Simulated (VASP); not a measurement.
# MnO2 (P4_2/mnm) in VASP: single point with PBE+U

Aim: the single point of MnO2 with PBE+U.

Program: VASP 6.6.1. These are calculated values, not measurements. Logs are shortened: lines on timing, memory, paths and dates and some standing lists are left out, and cuts for length are marked.

## (1) The cell of the first run

The structure is tetragonal, space group P4_2/mnm (No. 136). Conventional cell: a = 4.462 Å, b = 4.462 Å, c = 2.933 Å, α = 90.00°, β = 90.00°, γ = 90.00°. Mn (site symmetry mmm) has 6 O at 1.92 Å within 2.5 Å. O (site symmetry m2m) has 3 Mn at 1.92 Å and 1 O at 2.47 Å within 2.5 Å.

## (2) Single point, PBE+U, collinear spin, ferromagnetic start

The input, INCAR:

```
PREC = Accurate
ENCUT = 600
EDIFF = 1E-6
ISMEAR = -1
SIGMA = 0.1
LREAL = False
LASPH = True
NELM = 200
ALGO = Normal
ISIF = 2
LWAVE = False
LCHARG = False
ISPIN = 2
MAGMOM = 3 3 0 0 0 0
LORBIT = 11
LMAXMIX = 4
LDAU = True
LDAUTYPE = 2
LDAUL = 2 -1
LDAUU = 2.52 0
LDAUJ = 0 0
LDAUPRINT = 1
GGA = PE
NBANDS = 38
GGA_COMPAT = False
```

The input, KPOINTS:

```
Automatic mesh
0
Gamma
  5 5 8
```

The input, POSCAR:

```
MnO2
1.0
    4.4617956900      0.0000000000      0.0000000000
    0.0000000000      4.4617956900      0.0000000000
    0.0000000000      0.0000000000      2.9329688800
Mn O
2 4
Direct
    0.0000000000      0.0000000000      0.0000000000
    0.5000000000      0.5000000000      0.5000000000
    0.3040000000      0.3040000000      0.0000000000
    0.6960000000      0.6960000000      0.0000000000
    0.8040000000      0.1960000000      0.5000000000
    0.1960000000      0.8040000000      0.5000000000
```

Potentials or basis: VASP PAW PBE potentials, release 64 (Mn_pv, O).

On the command line:

```bash
$ cat potpaw_PBE.64/Mn_pv/POTCAR potpaw_PBE.64/O/POTCAR > POTCAR
$ mpirun -np 1 vasp_std > vasp.out
```

OUTCAR:

```text
PREC = Accurate
   ENCUT = 600
   EDIFF = 1E-6
   ISMEAR = -1
   LREAL = False
   LASPH = True
   NELM = 200
   ISIF = 2
   ISPIN = 2
   LORBIT = 11
   GGA = PE

 ion  position               nearest neighbor table
   1  0.000  0.000  0.000-   3 1.92   4 1.92   5 1.92   6 1.92   5 1.92   6 1.92
   2  0.500  0.500  0.500-   5 1.92   6 1.92   3 1.92   4 1.92   3 1.92   4 1.92
   3  0.304  0.304  0.000-   1 1.92   2 1.92   2 1.92
   4  0.696  0.696  0.000-   1 1.92   2 1.92   2 1.92
   5  0.804  0.196  0.500-   2 1.92   1 1.92   1 1.92
   6  0.196  0.804  0.500-   2 1.92   1 1.92   1 1.92

  LATTYP: Found a simple tetragonal cell.
 ALAT       =     4.4617956900
 C/A-ratio  =     0.6573516772

  Lattice vectors:

 A1 = (   4.4617956900,   0.0000000000,   0.0000000000)
 A2 = (   0.0000000000,   4.4617956900,   0.0000000000)
 A3 = (   0.0000000000,   0.0000000000,   2.9329688800)

Analysis of symmetry for initial positions (statically):
=====================================================================
 Subroutine PRICEL returns:
 Original cell was already a primitive cell.

 Routine SETGRP: Setting up the symmetry group for a
 simple tetragonal supercell.

 Subroutine GETGRP returns: Found 16 space group operations
 (whereof  8 operations were pure point group operations)
 out of a pool of 16 trial point group operations.

The static configuration has the point symmetry D_2h.
 The point group associated with its full space group is D_4h.

Analysis of symmetry for dynamics (positions and initial velocities):
=====================================================================
 Subroutine PRICEL returns:
 Original cell was already a primitive cell.

 Routine SETGRP: Setting up the symmetry group for a
 simple tetragonal supercell.

 Subroutine GETGRP returns: Found 16 space group operations
 (whereof  8 operations were pure point group operations)
 out of a pool of 16 trial point group operations.

The dynamic configuration has the point symmetry D_2h.
 The point group associated with its full space group is D_4h.

Analysis of structural, dynamic, and magnetic symmetry:
=====================================================================
[... 222 lines left out ...]
  o =  0.5154  v =  0.8572 -0.0000  0.5150  0.0000 -0.0000  0.0000  0.0000  0.0000  0.0000  0.0000      0.0000  0.0000  0.0000  0.0000  0.0000  0.0000  0.0000  0.0000  0.0000  0.0000
  o =  0.9473  v =  0.5150  0.0000 -0.8572  0.0000  0.0000  0.0000  0.0000  0.0000  0.0000  0.0000      0.0000  0.0000  0.0000  0.0000  0.0000  0.0000  0.0000  0.0000  0.0000  0.0000
  o =  0.9563  v =  0.0000 -0.7071  0.0000  0.7071  0.0000  0.0000  0.0000  0.0000  0.0000  0.0000      0.0000  0.0000  0.0000  0.0000  0.0000  0.0000  0.0000  0.0000  0.0000  0.0000
  o =  0.9653  v =  0.0000 -0.0000 -0.0000  0.0000 -1.0000  0.0000  0.0000  0.0000  0.0000  0.0000      0.0000  0.0000  0.0000  0.0000  0.0000  0.0000  0.0000  0.0000  0.0000  0.0000

 number of electron      49.9999972 magnetization       6.0427267

 Free energy of the ion-electron system (eV)
  ---------------------------------------------------
  ext. energy  EPLUGINS =         0.00000000
  ---------------------------------------------------
  free energy    TOTEN  =       -44.18825443 eV

  energy without entropy =      -44.15854077  energy(sigma->0) =      -44.17339760

 E-fermi :   4.5315     XC(G=0): -11.7383

 val. band max:        4.5120627111   @ k =   0.2000   0.2000   0.5000
 cond. band min:       4.6228023165   @ k =   0.4000   0.0000   0.5000
 fundamental gap:      0.1107396054
 Fermi energy:         4.5315373772

 spin component 1

 k-point     1 :       0.0000    0.0000    0.0000
  band No.  band energies     occupation
      1     -46.2817      1.00000
      2     -46.2756      1.00000
      3     -46.2355      1.00000
      4     -46.2355      1.00000
      5     -46.1759      1.00000
      6     -46.1759      1.00000
[... 1913 lines left out ...]
     36      18.5388      0.00000
     37      19.8391      0.00000

 [... further k-points ...]

 [bands above 37 left out]

------------------------ aborting loop because EDIFF is reached ----------------------------------------

  FORCE on cell =-STRESS in cart. coord.  units (eV):
  Direction    XX          YY          ZZ          XY          YZ          ZX
  --------------------------------------------------------------------------------------
  -------------------------------------------------------------------------------------
  Total       -0.5156264     -0.5156264     -1.1732309      0.0000000      0.0000000      0.0000000
  in kB      -14.1487764    -14.1487764    -32.1934295      0.0000000      0.0000000      0.0000000
  external PRESSURE =     -20.1636608 kB  Pullay stress =       0.0000000 kB

 VOLUME and BASIS-vectors are now :
 -----------------------------------------------------------------------------
  energy-cutoff  :      600.00
  volume of cell :       58.39
      direct lattice vectors                 reciprocal lattice vectors
     4.461795690  0.000000000  0.000000000     0.224125009  0.000000000  0.000000000
     0.000000000  4.461795690  0.000000000     0.000000000  0.224125009  0.000000000
     0.000000000  0.000000000  2.932968880     0.000000000  0.000000000  0.340951453

 POSITION                                       TOTAL-FORCE (eV/Angst)
 -----------------------------------------------------------------------------------
      0.00000      0.00000      0.00000         0.000000     -0.000000      0.000000
      2.23090      2.23090      1.46648         0.000000     -0.000000      0.000000
      1.35639      1.35639      0.00000         0.199069      0.199069      0.000000
      3.10541      3.10541      0.00000        -0.199069     -0.199069     -0.000000
      3.58728      0.87451      1.46648         0.199069     -0.199069     -0.000000
      0.87451      3.58728      1.46648        -0.199069      0.199069      0.000000
 -----------------------------------------------------------------------------------
    total drift:                                0.000000      0.000000      0.000000

  FREE ENERGIE OF THE ION-ELECTRON SYSTEM (eV)
  ---------------------------------------------------
  free  energy   TOTEN  =       -44.1882544340 eV

  energy  without entropy=      -44.1585407738  energy(sigma->0) =      -44.17339760

 total charge

# of ion       s       p       d       tot
------------------------------------------
    1        0.336   6.428   4.802  11.566
    2        0.336   6.428   4.802  11.566
    3        1.564   3.449   0.000   5.014
    4        1.564   3.449   0.000   5.014
    5        1.564   3.449   0.000   5.014
    6        1.564   3.449   0.000   5.014
--------------------------------------------------
tot          6.930  26.654   9.604  43.187

 magnetization (x)

# of ion       s       p       d       tot
------------------------------------------
    1        0.019   0.028   2.942   2.990
    2        0.019   0.028   2.942   2.990
    3       -0.001  -0.019   0.000  -0.020
    4       -0.001  -0.019   0.000  -0.020
    5       -0.001  -0.019   0.000  -0.020
    6       -0.001  -0.019   0.000  -0.020
--------------------------------------------------
tot          0.036  -0.019   5.885   5.902
```

OSZICAR:

```text
N       E                     dE             d eps       ncg     rms          rms(c)
DAV:   1     0.666014917423E+03    0.66601E+03   -0.29627E+04  4632   0.175E+03
DAV:   2     0.546171592545E+01   -0.66055E+03   -0.60245E+03  4732   0.500E+02
DAV:   3    -0.581110307879E+02   -0.63573E+02   -0.62267E+02  5058   0.163E+02
DAV:   4    -0.593369943823E+02   -0.12260E+01   -0.12231E+01  5094   0.239E+01
DAV:   5    -0.593483362215E+02   -0.11342E-01   -0.11341E-01  4954   0.244E+00    0.411E+01
DAV:   6    -0.518675787350E+02    0.74808E+01   -0.79174E+01  5492   0.943E+01    0.514E+01
DAV:   7    -0.462884310384E+02    0.55791E+01   -0.56186E+01  4954   0.868E+01    0.186E+01
DAV:   8    -0.443136787489E+02    0.19748E+01   -0.47639E+00  4886   0.225E+01    0.753E+00
DAV:   9    -0.441725959881E+02    0.14108E+00   -0.91368E-01  5910   0.104E+01    0.392E+00
DAV:  10    -0.441846670594E+02   -0.12071E-01   -0.26176E-01  4902   0.388E+00    0.177E+00
DAV:  11    -0.441876309825E+02   -0.29639E-02   -0.15583E-02  5082   0.772E-01    0.822E-01
DAV:  12    -0.441884437191E+02   -0.81274E-03   -0.11258E-03  5004   0.251E-01    0.323E-01
DAV:  13    -0.441880988919E+02    0.34483E-03   -0.80270E-04  5228   0.358E-01    0.149E-01
DAV:  14    -0.441882341408E+02   -0.13525E-03   -0.32936E-04  4996   0.197E-01    0.461E-02
DAV:  15    -0.441882613318E+02   -0.27191E-04   -0.83958E-05  5146   0.656E-02    0.511E-02
DAV:  16    -0.441882556099E+02    0.57219E-05   -0.13786E-05  4764   0.343E-02    0.326E-02
DAV:  17    -0.441882542761E+02    0.13338E-05   -0.12332E-05  5236   0.394E-02    0.409E-03
DAV:  18    -0.441882544340E+02   -0.15785E-06   -0.17248E-06  3354   0.801E-03
   1 F= -.44188254E+02 E0= -.44173398E+02  d E =-.297137E-01  mag=     6.0427
```

Run time: 4.6 min. Hardware: 1 thread of Oxide Virtual Turin-like, shared host; peak memory 0.23 GiB.

What came out:

```
Free energy                                           : -44.1883 eV
Pressure                                              : -2.0 GPa
Largest force                                         : 0.282 eV/Å
Net moment                                            : 6.04 μB per cell
Site moments                                          : Mn +2.99; O -0.02 μB
Valence electrons inside the program's atomic spheres : Mn 11.57; O 5.01
```

Forces on the atoms (eV/Å):
```
Mn   0.000  0.000  0.000
Mn   0.000  0.000  0.000
O    0.199  0.199  0.000
O   -0.199 -0.199  0.000
O    0.199 -0.199  0.000
O   -0.199  0.199  0.000
```

Stress tensor (GPa, compression positive):
```
-1.41  0.00  0.00
 0.00 -1.41  0.00
 0.00  0.00 -3.22
```

Eigenvalues of the final occupation matrices:
```
    site  spin  trace               eigenvalues
site 1 d     1   3.89  0.50 0.52 0.95 0.96 0.97
site 1 d     2   0.94  0.07 0.12 0.13 0.30 0.33
site 2 d     1   3.89  0.50 0.52 0.95 0.96 0.97
site 2 d     2   0.94  0.07 0.12 0.13 0.30 0.33
```

Caveat: the run started ferromagnetic, and an antiferromagnetic order may lie lower in energy.
